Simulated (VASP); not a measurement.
# BP: single point with PBE+D3(BJ)

System: BP, a slab with vacuum.

```
B P
1.0
     3.20598    0.00000    0.00000
    -1.60299    2.77646    0.00000
     0.00000    0.00000   17.50000
B P
2 2
Direct
  0.33333 0.66667 0.25714
  0.22222 0.77778 0.49600
  0.66667 0.33333 0.25714
  0.88889 0.11111 0.49600
```

This cell differs from its parent crystal: layers slid over each other.

- Program: VASP 6.6.1
- Task: single point
- Functional: PBE
- Dispersion: D3(BJ)
- Potentials or basis: VASP PAW PBE potentials, release 64 (B, P)
- Cutoff: 420 eV
- k mesh: 9 × 9 × 1
- Occupations: gaussian, width 0.05 eV
- Spin: no spin polarisation
- Dipole correction: yes
- Further INCAR settings: ALGO = Normal; EDIFF = 1e-06; NBANDS = 16; NELMDL = -8

```json
{
 "Largest force": "0.062 eV/Å",
 "Band gap on the k mesh": "0.61 eV",
 "Dispersion energy per atom": "-0.161 eV"
}
```

Forces in eV/Å, atoms in the order of the input:
```
B    0.002 -0.001  0.022
B   -0.002  0.001 -0.022
P   -0.009  0.005  0.061
P    0.009 -0.005 -0.061
```

Levels at points of the mesh, in eV from the valence-band top:
| k point | band 5 | band 6 | band 7 | band 8 | band 9 | band 10 | band 11 | band 12 |
| --- | --- | --- | --- | --- | --- | --- | --- | --- |
| (0.00, 0.00, 0.00) | -1.75 | -1.74 | -1.74 | -1.73 | 3.54 | 4.40 | 4.57 | 4.58 |

Wall time 80 s on 1 thread of Intel Xeon 8481C, with other jobs on the host, peak memory 0.26 GiB.

Caveat: the cell differs from its parent crystal (layers slid over each other); semilocal functionals underestimate gaps, and a narrow one can read as zero.
